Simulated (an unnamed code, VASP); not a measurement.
## BN: VASP beside the unnamed code

```
CELL_PARAMETERS angstrom
2.52063 0.00000 0.00000
-1.26031 2.18293 0.00000
0.00000 0.00000 4.23694
ATOMIC_POSITIONS crystal
B 0.33333 0.66667 0.99978
B 0.66667 0.33333 0.49978
N 0.33333 0.66667 0.37422
N 0.66667 0.33333 0.87422
```

Change from the starting cell: strained cell.

Alike in both runs: functional LDA; k mesh 9 × 9 × 6; occupations gaussian, width 0.02 eV; no spin polarisation.

The unnamed code relaxed the structure, and its values are those at the end. VASP's run is a single point on that final structure, the one shown.

```csv
,VASP,unnamed code
version,VASP 6.6.1,unnamed code
potentials or method,"VASP PAW LDA potentials, release 64 (B, N), cutoff 600 eV","scalar-relativistic, plane waves, PAW"
valence electrons in the cell,16,16
```

```tsv
	VASP	unnamed code	unnamed code less VASP
gap on the k mesh at the Fermi level (eV)	4.87	4.89	+0.020
least direct gap on the mesh (eV)	8.04	8.05	+0.004
pressure (GPa)	-4.2	-5.1	-0.89
rms of the force components (eV/Å)	0.005	0.000	-0.0050
```

LDA's correlation is that of Perdew and Zunger in VASP and of Perdew and Wang (1992) in the unnamed code. The unnamed code's warnings: stress scf threshold loose.

Time and hardware:

|  | VASP | unnamed code |
| --- | --- | --- |
| wall time | not given | 0.94 s |
| run on | 1 core | 4 threads |
| processor | Intel Xeon 6975P-C | Intel Xeon Platinum 8259CL (Skylake/Cascade Lake) |
| launch command | `mpirun -np 1 vasp_std > vasp.out` | `dft run input.yaml --threads 4 --pin off --max-ram 10240MiB --backend cpu --events-out ev --progress --plain --runs-dir out` |

Each run was timed once on a host shared with other jobs, which can slow it. The unnamed code's time covers its whole relaxation, of 2 steps. The unnamed code was a development build. These times show the scale of the cost.
